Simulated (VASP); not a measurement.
Write the native input for VASP 6.6.1 that does the following.

```
Task                   : single point
Functional             : r2SCAN
Potentials or basis    : VASP PAW PBE potentials, release 64 (Ti_sv, Rh_pv)
Cutoff                 : 440 eV
k mesh                 : 1 × 1 × 1
Occupations            : gaussian, width 0.3 eV
Spin                   : no spin polarisation
Dipole correction      : no
Further INCAR settings : ALGO = Normal; EDIFF = 1e-06; NBANDS = 67
```

The system is TiRh3.

```
CELL_PARAMETERS angstrom
7.64516 0.00000 0.00000
0.00000 3.82258 0.00000
0.00000 0.00000 3.82258
ATOMIC_POSITIONS crystal
Ti 0.99460 0.00317 0.00678
Ti 0.49809 0.99510 0.99266
Rh 0.00175 0.49551 0.50572
Rh 0.24873 0.00518 0.49827
Rh 0.25057 0.50215 0.99783
Rh 0.50211 0.50409 0.49949
Rh 0.75074 0.99874 0.49941
Rh 0.75300 0.49634 0.99983
```

These files were run (other wordings do the same):

POSCAR

```
TiRh3
1.0
    7.6451600000      0.0000000000      0.0000000000
    0.0000000000      3.8225800000      0.0000000000
    0.0000000000      0.0000000000      3.8225800000
Ti Rh
2 6
Direct
   -0.0053964861      0.0031698486      0.0067750054
    0.4980917339     -0.0049027097     -0.0073350983
    0.0017507809      0.4955093157      0.5057160347
    0.2487255989      0.0051807941      0.4982668773
    0.2505663714      0.5021454096     -0.0021673843
    0.5021136248      0.5040893847      0.4994856877
    0.7507377216     -0.0012577892      0.4994092995
    0.7530022916      0.4963362441     -0.0001674262
```

INCAR.step1

```
PREC = Accurate
ENCUT = 440
ISMEAR = 0
SIGMA = 0.3
LREAL = False
LASPH = True
NELM = 120
NBANDS = 67
GGA = PE
ALGO = Normal
EDIFF = 1E-5
LWAVE = True
LCHARG = False
GGA_COMPAT = False
```

INCAR.step2

```
PREC = Accurate
ENCUT = 440
EDIFF = 1E-6
ISMEAR = 0
SIGMA = 0.3
LREAL = False
LASPH = True
NELM = 120
ALGO = Normal
ISIF = 2
LWAVE = False
LCHARG = True
METAGGA = R2SCAN
LMIXTAU = True
LELF = True
LVHAR = True
NBANDS = 67
ISTART = 1
GGA_COMPAT = False
```

KPOINTS

```
regular mesh
0
Gamma
  1 1 1
```

Potentials or basis: VASP PAW PBE potentials, release 64 (Ti_sv, Rh_pv).

The run is started by

```bash
$ cat potpaw_PBE.64/Ti_sv/POTCAR potpaw_PBE.64/Rh_pv/POTCAR > POTCAR
$ cp INCAR.step1 INCAR
$ mpirun -np 1 vasp_gam > vasp.out
$ cp INCAR.step2 INCAR
$ mpirun -np 1 vasp_gam > vasp.out
```

It gave:

```
Pressure      : 3.8 GPa
Largest force : 0.578 eV/Å
```

Caveat: the k points lie up to 1.64 Å⁻¹ apart, too coarse for converged energies, forces and pressures; so wide a smearing shifts energies and pressures; the PAW data sets were made with another functional, which shifts forces and pressure a little.

It took 110 s on 1 thread of Intel(R) Xeon(R) Platinum 8375C CPU @ 2.90GHz (Ice Lake), on a shared host, peak memory 0.2 GiB.
